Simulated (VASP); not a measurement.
# C (Fd-3m) in VASP: single point with r2SCAN

Aim: the single point of C with r2SCAN.

All numbers are computed with VASP 6.6.1; they aren't measurements. Logs are shortened: lines on timing, memory, paths and dates and some standing lists are left out, and cuts for length are marked.

## 1. The cell of the first run

The structure is cubic, space group Fd-3m (No. 227). The conventional cell has a = 3.560 Å, b = 3.560 Å, c = 3.560 Å, α = 90.00°, β = 90.00°, γ = 90.00°. C (site symmetry -43m) has 4 C at 1.54 Å within 2.1 Å.

## 2. Single point, r2SCAN

The input, POSCAR:

```
C
1.0
    0.0000000000      1.7801449979      1.7801449979
    1.7801449979      0.0000000000      1.7801449979
    1.7801449979      1.7801449979      0.0000000000
C
2
Direct
    0.0000000000      0.0000000000      0.0000000000
    0.2500000000      0.2500000000      0.2500000000
```

The input, INCAR.step1:

```
PREC     = Accurate       # precision mode
ENCUT    = 660            # plane-wave cutoff, eV
ISMEAR   = 0              # smearing method
SIGMA    = 0.02           # smearing width, eV
LREAL    = False          # projectors in reciprocal space
LASPH    = True           # aspherical terms in the spheres
NELM     = 120            # most SCF steps
NBANDS   = 11             # bands
GGA      = PE             # functional
ALGO     = Normal         # electronic algorithm
EDIFF    = 1E-5           # SCF threshold, eV
LWAVE    = True           # write WAVECAR
LCHARG   = False          # write CHGCAR
GGA_COMPAT= False
```

The input, INCAR.step2:

```
PREC     = Accurate       # precision mode
ENCUT    = 660            # plane-wave cutoff, eV
EDIFF    = 1E-6           # SCF threshold, eV
ISMEAR   = 0              # smearing method
SIGMA    = 0.02           # smearing width, eV
LREAL    = False          # projectors in reciprocal space
LASPH    = True           # aspherical terms in the spheres
NELM     = 120            # most SCF steps
ALGO     = Normal         # electronic algorithm
ISIF     = 2              # what is computed and relaxed
LWAVE    = False          # write WAVECAR
LCHARG   = True           # write CHGCAR
METAGGA  = R2SCAN         # meta-GGA
LMIXTAU  = True         
LELF     = True           # ELF
LVHAR    = True         
NBANDS   = 11             # bands
ISTART   = 1            
GGA_COMPAT= False
```

The input, KPOINTS:

```
regular mesh
0
Gamma
  12 12 12
```

Potentials or basis: VASP PAW PBE potentials, release 64 (C).

Run with:

```console
$ cat potpaw_PBE.64/C/POTCAR > POTCAR
$ cp INCAR.step1 INCAR
$ mpirun -np 1 vasp_std > vasp.out
$ cp INCAR.step2 INCAR
$ mpirun -np 1 vasp_std > vasp.out
```

OUTCAR:

```text
PREC = Accurate
   ENCUT = 660
   EDIFF = 1E-6
   ISMEAR = 0
   LREAL = False
   LASPH = True
   NELM = 120
   ISIF = 2
   METAGGA = R2SCAN
   ISTART = 1

 ion  position               nearest neighbor table
   1  0.000  0.000  0.000-   2 1.54   2 1.54   2 1.54   2 1.54
   2  0.250  0.250  0.250-   1 1.54   1 1.54   1 1.54   1 1.54

  LATTYP: Found a face centered cubic cell.
 ALAT       =     3.5602899958

  Lattice vectors:

 A1 = (   0.0000000000,   1.7801449979,   1.7801449979)
 A2 = (   1.7801449979,   0.0000000000,   1.7801449979)
 A3 = (   1.7801449979,   1.7801449979,   0.0000000000)

Analysis of symmetry for initial positions (statically):
=====================================================================
 Subroutine PRICEL returns:
 Original cell was already a primitive cell.

 Routine SETGRP: Setting up the symmetry group for a
 face centered cubic supercell.

 Subroutine GETGRP returns: Found 48 space group operations
 (whereof 24 operations were pure point group operations)
 out of a pool of 48 trial point group operations.

The static configuration has the point symmetry T_d .
 The point group associated with its full space group is O_h .

Analysis of symmetry for dynamics (positions and initial velocities):
=====================================================================
 Subroutine PRICEL returns:
 Original cell was already a primitive cell.

 Routine SETGRP: Setting up the symmetry group for a
 face centered cubic supercell.

 Subroutine GETGRP returns: Found 48 space group operations
 (whereof 24 operations were pure point group operations)
 out of a pool of 48 trial point group operations.

The dynamic configuration has the point symmetry T_d .
 The point group associated with its full space group is O_h .

 Subroutine INISYM returns: Found 48 space group operations
 (whereof 24 operations are pure point group operations),
 and found     1 'primitive' translations

----------------------------------------------------------------------------------------

                                     Primitive cell

  volume of cell :      11.2823

  direct lattice vectors                    reciprocal lattice vectors
     0.000000000  1.780144998  1.780144998    -0.280875996  0.280875996  0.280875996
     1.780144998  0.000000000  1.780144998     0.280875996 -0.280875996  0.280875996
     1.780144998  1.780144998  0.000000000     0.280875996  0.280875996 -0.280875996

  length of vectors
     2.517505199  2.517505199  2.517505199     0.486491496  0.486491496  0.486491496

  position of ions in fractional coordinates (direct lattice)
     0.000000000  0.000000000  0.000000000
     0.250000000  0.250000000  0.250000000

  ion indices of the primitive-cell ions
   primitive index   ion index
                 1           1
                 2           2

----------------------------------------------------------------------------------------

 KPOINTS: regular mesh

Automatic generation of k-mesh.
 Grid dimensions read from file:
 generate k-points for:   12   12   12

 Generating k-lattice:

  Cartesian coordinates                     Fractional coordinates (reciprocal lattice)
    -0.023406333  0.023406333  0.023406333     0.083333333  0.000000000  0.000000000
     0.023406333 -0.023406333  0.023406333     0.000000000  0.083333333  0.000000000
     0.023406333  0.023406333 -0.023406333     0.000000000  0.000000000  0.083333333

  Length of vectors
     0.040540958  0.040540958  0.040540958

  Shift w.r.t. Gamma in fractional coordinates (k-lattice)
     0.000000000  0.000000000  0.000000000

 Subroutine IBZKPT returns following result:
 ===========================================

 Found     72 irreducible k-points:

 Following reciprocal coordinates:
            Coordinates               Weight
  0.000000  0.000000  0.000000      1.000000
  0.083333  0.000000  0.000000      8.000000
  0.166667  0.000000  0.000000      8.000000
  0.250000  0.000000  0.000000      8.000000
  0.333333  0.000000  0.000000      8.000000
  0.416667  0.000000  0.000000      8.000000
[... 16 lines left out ...]
  0.500000  0.166667  0.000000     24.000000
 -0.416667  0.166667  0.000000     24.000000
 [... further k-points ...]
   k-points           NKPTS =     72   k-points in BZ     NKDIM =     72   number of bands    NBANDS=     11
   number of dos      NEDOS =    301   number of ions     NIONS =      2
   total plane-waves  NPLWV =  13824
   dimension x,y,z NGX =    24 NGY =   24 NGZ =   24
   dimension x,y,z NGXF=    48 NGYF=   48 NGZF=   48
   ions per type =               2
   NGX,Y,Z   is equivalent  to a cutoff of  15.85, 15.85, 15.85 a.u.
   NGXF,Y,Z  is equivalent  to a cutoff of  31.70, 31.70, 31.70 a.u.
 SYSTEM =  unknown system
   PREC   = accura    normal or accurate (medium, high low for compatibility)
   ISTART =      1    job   : 0-new  1-cont  2-samecut
   ICHARG =      0    charge: 1-file 2-atom 10-const
   ISPIN  =      1    spin polarized calculation?
   LNONCOLLINEAR =      F non collinear calculations
   LSORBIT =      F    spin-orbit coupling
   LASPH  =      T    aspherical Exc in radial PAW
   ENCUT  =  660.0 eV  48.51 Ry    6.96 a.u.   5.27  5.27  5.27*2*pi/ulx,y,z
   NELM   =    120;   NELMIN=  2; NELMDL=  0     # of ELM steps
   EDIFF  = 0.1E-05   stopping-criterion for ELM
   LREAL  =      F    real-space projection
   EDIFFG = 0.1E-04   stopping-criterion for IOM
   NSW    =      0    number of steps for IOM
   IBRION =     -1    ionic relax: 0-MD 1-quasi-New 2-CG
   NFREE  =      0    steps in history (QN), initial steepest desc. (CG)
   ISIF   =      2    stress and relaxation
   ISYM   =      2    0-nonsym 1-usesym 2-fastsym
   POTIM  = 0.5000    time-step for ionic-motion
   TEBEG  =    0.0;   TEEND  =   0.0 temperature during run
   PSTRESS=    0.0 pullay stress
   NELECT =       8.0000    total number of electrons
   NUPDOWN=      -1.0000    fix difference up-down
   EMIN   =  10.00;   EMAX   =-10.00  energy-range for DOS
   EFERMI =   0.00;   METHOD = LEGACY
   ISMEAR =     0;   SIGMA  =   0.02  broadening in eV -4-tet -1-fermi 0-gaus
   EFERMI_NEDOS =   21; number of points for ismear=-14 and -15
   IALGO  =     38    algorithm
   IMIX   =      4    mixing-type and parameters
     AMIX     =   0.40;   BMIX     =  1.00
     AMIX_MAG =   1.60;   BMIX_MAG =  1.00
  volume/ion in A,a.u.               =       5.64        38.07
  Fermi-wavevector in a.u.,A,eV,Ry     =   1.459843  2.758703 28.995937  2.131141
  Thomas-Fermi vector in A             =   2.576362
   LORBIT       =      0    0 simple, 1 ext, 2 COOP (PROOUT), +10 PAW based schemes
   METAGGA = R2SCAN    functional components
   LHFCALC =     F    Hartree Fock is set to
   AEXX    =    0.0000 exact exchange contribution
   IVDW    =     0    specifies the selected vdW correction
   LEPSILON=     F    determine dielectric tensor
   LRPA    =     F    only Hartree local field effects (RPA)
 non-spin polarized calculation
 Gauss-broadening in eV      SIGMA  =   0.02
  energy-cutoff  :      660.00
  volume of cell :       11.28
 maximum number of plane-waves:       448
 NGX is ok and might be reduce to    24

 number of electron       8.0000000 magnetization

 Free energy of the ion-electron system (eV)
  ---------------------------------------------------
  ext. energy  EPLUGINS =         0.00000000
  ---------------------------------------------------
  free energy    TOTEN  =       -19.66915705 eV

  energy without entropy =      -19.66915705  energy(sigma->0) =      -19.66915705

 E-fermi :   9.9602     XC(G=0): -14.2867

 val. band max:        9.7888294151   @ k =   0.0000   0.0000   0.0000
 cond. band min:      14.1454664376   @ k =   0.3333   0.3333   0.0000
 fundamental gap:      4.3566370225
 Fermi energy:         9.9602453936

 k-point     1 :       0.0000    0.0000    0.0000
  band No.  band energies     occupation
      1     -12.9800      2.00000
      2       9.7888      2.00000
      3       9.7888      2.00000
      4       9.7888      2.00000
      5      15.6398      0.00000
      6      15.6398      0.00000
      7      15.6398      0.00000
      8      23.7361      0.00000
      9      30.2621      0.00000
     10      37.2388      0.00000
     11      37.2388      0.00000

 k-point     2 :       0.0833    0.0000    0.0000
  band No.  band energies     occupation
      1     -12.7787      2.00000
      2       8.4665      2.00000
      3       9.4417      2.00000
      4       9.4417      2.00000
      5      16.0947      0.00000
      6      16.0947      0.00000
      7      16.4140      0.00000
      8      23.9358      0.00000
      9      30.6065      0.00000
     10      35.1797      0.00000
     11      35.1797      0.00000

 k-point     3 :       0.1667    0.0000    0.0000
  band No.  band energies     occupation
      1     -12.1768      2.00000
      2       5.7637      2.00000
      3       8.6912      2.00000
      4       8.6912      2.00000
      5      17.0799      0.00000
      6      17.0799      0.00000
      7      17.5640      0.00000
      8      24.5104      0.00000
      9      31.3250      0.00000
     10      33.5338      0.00000
     11      33.5338      0.00000

 k-point     4 :       0.2500    0.0000    0.0000
  band No.  band energies     occupation
      1     -11.1838      2.00000
      2       2.7571      2.00000
      3       7.9197      2.00000
      4       7.9197      2.00000
      5      17.9931      0.00000
      6      17.9931      0.00000
      7      18.3249      0.00000
      8      25.3085      0.00000
      9      31.7617      0.00000
     10      33.1285      0.00000
     11      33.1285      0.00000
[... 239 lines left out ...]
 k-point    22 :       0.4167    0.1667    0.0000
  band No.  band energies     occupation
      1      -8.6149      2.00000
      2      -0.6099      2.00000
      3       5.2183      2.00000
      4       5.4691      2.00000
      5      16.8082      0.00000
      6      21.4198      0.00000
      7      21.4916      0.00000
      8      23.2233      0.00000
      9      32.1750      0.00000
     10      33.5713      0.00000
     11      38.5087      0.00000

 k-point    23 :       0.5000    0.1667    0.0000
  band No.  band energies     occupation
      1      -6.9845      2.00000
      2      -2.9390      2.00000
      3       4.4602      2.00000
      4       5.5612      2.00000
      5      17.2548      0.00000
      6      21.1173      0.00000
      7      21.5991      0.00000
      8      24.9682      0.00000
      9      31.1736      0.00000
     10      35.0789      0.00000
     11      37.7148      0.00000

 k-point    24 :      -0.4167    0.1667    0.0000
  band No.  band energies     occupation
      1      -6.5555      2.00000
      2      -3.4592      2.00000
      3       3.9478      2.00000
      4       5.9618      2.00000
      5      17.7172      0.00000
      6      20.5882      0.00000
      7      21.5760      0.00000
      8      26.2404      0.00000
      9      30.4116      0.00000
     10      35.1218      0.00000
     11      35.8894      0.00000

 [... further k-points ...]
[... 5 lines left out ...]
  --------------------------------------------------------------------------------------
  -------------------------------------------------------------------------------------
  Total        0.0093761      0.0093761      0.0093761      0.0000000      0.0000000     -0.0000000
  in kB        1.3314885      1.3314885      1.3314885      0.0000000      0.0000000     -0.0000000
  external PRESSURE =       1.3314885 kB  Pullay stress =       0.0000000 kB

 VOLUME and BASIS-vectors are now :
 -----------------------------------------------------------------------------
  energy-cutoff  :      660.00
  volume of cell :       11.28
      direct lattice vectors                 reciprocal lattice vectors
     0.000000000  1.780144998  1.780144998    -0.280875996  0.280875996  0.280875996
     1.780144998  0.000000000  1.780144998     0.280875996 -0.280875996  0.280875996
     1.780144998  1.780144998  0.000000000     0.280875996  0.280875996 -0.280875996

 POSITION                                       TOTAL-FORCE (eV/Angst)
 -----------------------------------------------------------------------------------
      0.00000      0.00000      0.00000         0.000000      0.000000      0.000000
      0.89007      0.89007      0.89007        -0.000000     -0.000000     -0.000000
 -----------------------------------------------------------------------------------
    total drift:                               -0.000000      0.000000      0.000000

  FREE ENERGIE OF THE ION-ELECTRON SYSTEM (eV)
  ---------------------------------------------------
  free  energy   TOTEN  =       -19.6691570508 eV

  energy  without entropy=      -19.6691570508  energy(sigma->0) =      -19.66915705
```

It took 35 s on 1 thread of Intel Xeon 8481C, shared host; peak memory 0.14 GiB.

Results:

* Free energy: -19.6692 eV
* Pressure: 0.1 GPa
* Band gap on the k mesh: 4.36 eV (least direct gap 5.85 eV)

Levels at points of the mesh, in eV from the valence-band top:
```csv
k point,band 1,band 2,band 3,band 4,band 5,band 6,band 7,band 8,band 9
"(0.00, 0.00, 0.00)",-22.77,0.00,0.00,0.00,5.85,5.85,5.85,13.95,20.47
"(0.50, 0.00, 0.00)",-16.79,-14.11,-2.99,-2.99,8.90,8.90,9.20,16.75,23.29
"(0.50, 0.50, 0.00)",-13.63,-13.63,-6.69,-6.69,5.01,5.01,17.96,17.96,24.72
```

Caveat: the PAW data sets were made with another functional, which shifts forces and pressure a little. A k mesh can miss the band edges.
